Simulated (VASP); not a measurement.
Here is a VASP 6.6.1 calculation.

INCAR

```
PREC = Accurate
ENCUT = 500
EDIFF = 1E-7
ISMEAR = 1
SIGMA = 0.02
LREAL = False
LASPH = True
NELM = 120
ALGO = Normal
ISIF = 3
LWAVE = False
LCHARG = False
GGA = PS
IBRION = 2
NSW = 60
EDIFFG = -0.01
GGA_COMPAT = False
NELMIN = 4
```

Contents of KPOINTS:

```
Automatic mesh
0
Gamma
  8 8 8
```

The input POSCAR:

```
Ca
1.0
    0.0000000000      2.7942000000      2.7942000000
    2.7942000000      0.0000000000      2.7942000000
    2.7942000000      2.7942000000      0.0000000000
Ca
1
Direct
    0.0000000000      0.0000000000      0.0000000000
```

Potentials or basis: VASP PAW PBE potentials, release 64 (Ca_sv).

Launch:

```console
$ cat potpaw_PBE.64/Ca_sv/POTCAR > POTCAR
$ mpirun -np 1 vasp_std > vasp.out
```

What does it give for the band gap on the k mesh?

Zero (band 5 reaches 2.22 eV, above the bottom of band 6 at 1.92 eV).

Estimate the space group after relaxing (to 0.05 Å).

Fm-3m (No. 225).

What does it give for the relaxed cell?

a = 3.857 Å, b = 3.857 Å, c = 3.857 Å, α = 60.00°, β = 60.00°, γ = 60.00°.

What does it give for the relaxed volume?

40.58 Å³/atom.

Step by step:
```csv
step,energy change (eV),largest force (eV/Å),pressure (GPa),volume (Å³)
1,0.0000,0.0000,-1.22,43.63
2,-0.0109,0.0000,-0.46,41.57
3,-0.0125,0.0000,-0.03,40.58
```

Caveat: the PAW data sets were made with another functional, which shifts forces and pressure a little.

Run time: the PBEsol cell relaxation behind this took 82 s of wall time on one MPI rank of Intel Xeon 8259CL. The host was shared with other jobs, which can slow a run.
